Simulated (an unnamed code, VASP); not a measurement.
## MoS2 in VASP and in the unnamed code

Contents of INCAR:

```
ALGO = Normal ; EDIFF = 1E-8
ENCUT = 520 ; GGA = CA
ISIF = 2 ; ISMEAR = -1
LASPH = T ; LCHARG = F
LEFG = T ; LREAL = F
LWAVE = F ; NBANDS = 35
NELM = 60 ; PREC = Accurate
SIGMA = 0.03
```

File KPOINTS:

```
k-points
0
Gamma
  10 10 3
```

The input POSCAR:

```
MoS2
1.0
    3.0964732586      0.0000000000      0.0000000000
   -1.5482366293      2.6816245041      0.0000000000
    0.0000000000      0.0000000000     12.0440112067
Mo S
2 4
Direct
    0.3333333333      0.6666666667      0.2500000000
    0.6666666667      0.3333333333      0.7500000000
    0.3333333333      0.6666666667      0.6275000000
    0.6666666667      0.3333333333      0.1275000000
    0.3333333333      0.6666666667      0.8725000000
    0.6666666667      0.3333333333      0.3725000000
```

Input for the unnamed code:

```yaml
crystal:
  lattice:
    - [3.0964732586, 0.0, 0.0]
    - [-1.5482366293, 2.6816245041, 0.0]
    - [0.0, 0.0, 12.0440112067]
  atoms:
    - { symbol: Mo, position: [0.3333333333, 0.6666666667, 0.25] }
    - { symbol: Mo, position: [0.6666666667, 0.3333333333, 0.75] }
    - { symbol: S, position: [0.3333333333, 0.6666666667, 0.6275] }
    - { symbol: S, position: [0.6666666667, 0.3333333333, 0.1275] }
    - { symbol: S, position: [0.3333333333, 0.6666666667, 0.8725] }
    - { symbol: S, position: [0.6666666667, 0.3333333333, 0.3725] }
kpoints:
  mp_grid: { grid: [10, 10, 3] }
scf:
  occupations: { method: fermi_dirac, width: 0.03 }
hamiltonian:
  xc: lda
  pseudopotentials: { kind: paw }
output:
  forces: true
  stress: true
  eigenvalues: true
  efg: { contact_densities: true }
```

Change from the starting cell: volume scaled by 0.94, PAW files.

Alike in both runs: task electric field gradients; functional LDA; k mesh 10 × 10 × 3; occupations fermi-dirac, width 0.03 eV; no spin polarisation.

```csv
,VASP,unnamed code
version,VASP 6.6.1,unnamed code
potentials or method,"VASP PAW LDA potentials, release 64 (Mo_sv, S)","PAW with the unnamed code's default frozen-core files, scalar-relativistic"
plane-wave cutoff (eV),520,420
valence electrons in the cell,52,52
```

|  | VASP | unnamed code | unnamed code less VASP |
| --- | --- | --- | --- |
| pressure (GPa) | 12.7 | 12.6 | -0.10 |
| traceless stress, the component that is largest in VASP (GPa) | 5.56 | 5.63 | +0.065 |
| rms of the force components (eV/Å) | 0.942 | 0.937 | -0.0048 |
| size of Vzz on the site where it differs most (V/Å²) | 104.5 | 99.9 | -4.62 |

LDA's correlation is that of Perdew and Zunger in VASP and of Perdew and Wang (1992) in the unnamed code. Atom by atom the forces differ by 0.005 eV/Å (rms over components).

Run times:

|  | VASP | unnamed code |
| --- | --- | --- |
| wall time | not given | 3.7 s |
| run on | 1 core | 2 threads |
| processor | Intel Xeon Platinum 8488C (Sapphire Rapids) | Arm Neoverse V1 |
| launch command | `mpirun -np 1 vasp_std > vasp.out` | `dft run input.yaml --threads 2 --pin off --max-ram 8192MiB --backend cpu --events-out ev --progress --plain --runs-dir out` |

Each run was timed once on a shared host, so it is rough. A run may also have computed things that aren't shown. The unnamed code was a development build. These times show the scale of the cost.
